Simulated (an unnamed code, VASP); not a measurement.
**Sc3AlP in VASP and in the unnamed code**

```xyz
5
Lattice="2.7345 -3.0081 0.0000 2.7345 3.0081 0.0000 0.0000 0.0000 6.5837" Properties=species:S:1:pos:R:3 pbc="T T T"
Sc    1.3672    1.5040    3.2919
Sc    1.3672   -1.5040    3.2919
Sc    0.0000    0.0000    0.0000
Al    0.0000    0.0000    3.2919
P     2.7345    0.0000    0.0000
```

Alike in both runs: task relaxation of cell and atoms; functional PBE; k mesh 4 × 4 × 4; occupations gaussian, width 0.1 eV; no spin polarisation.

|  | VASP | unnamed code |
| --- | --- | --- |
| version | VASP 6.6.1 | unnamed code |
| potentials or method | VASP PAW PBE potentials, release 64 (Sc_sv, Al, P), cutoff 600 eV | scalar-relativistic, plane waves, PAW |
| valence electrons in the cell | 41 | 41 |

The unnamed code gave:

| Quantity | Value |
| --- | --- |
| gap on the k mesh at the Fermi level, each at its own relaxed structure (eV) | none |
| relaxed volume (Å³/atom) | 25.05 |
| relaxed length of the cell vector where the two differ most in proportion (Å) | 5.003 |

Q: What did VASP give for the same quantities?

A: gap on the k mesh at the Fermi level, each at its own relaxed structure (eV): none; relaxed volume (Å³/atom): 25.04; relaxed length of the cell vector where the two differ most in proportion (Å): 5.001.

A gap of «none» marks a metal or a gap that the smearing closes.

The k mesh is coarse, so the values compare programs but aren't converged. Noted on VASP's run: the volume moved by over 15 %.

Cost of the runs:

|  | VASP | unnamed code |
| --- | --- | --- |
| wall time | not given | 61 s |
| run on | 1 core | 1 thread |
| processor | Intel Xeon 6975P-C (Granite Rapids) | Intel Xeon Platinum 8259CL (Skylake/Cascade Lake) |
| launch command | `mpirun -np 1 vasp_std > vasp.out` | `dft run input.yaml --threads 1 --pin off --max-ram 2560MiB --backend cpu --events-out ev --progress --plain --runs-dir out` |

Each run was timed once on a host shared with other jobs, which can slow it. The unnamed code's time covers its whole relaxation, of 12 steps. The unnamed code was a development build.
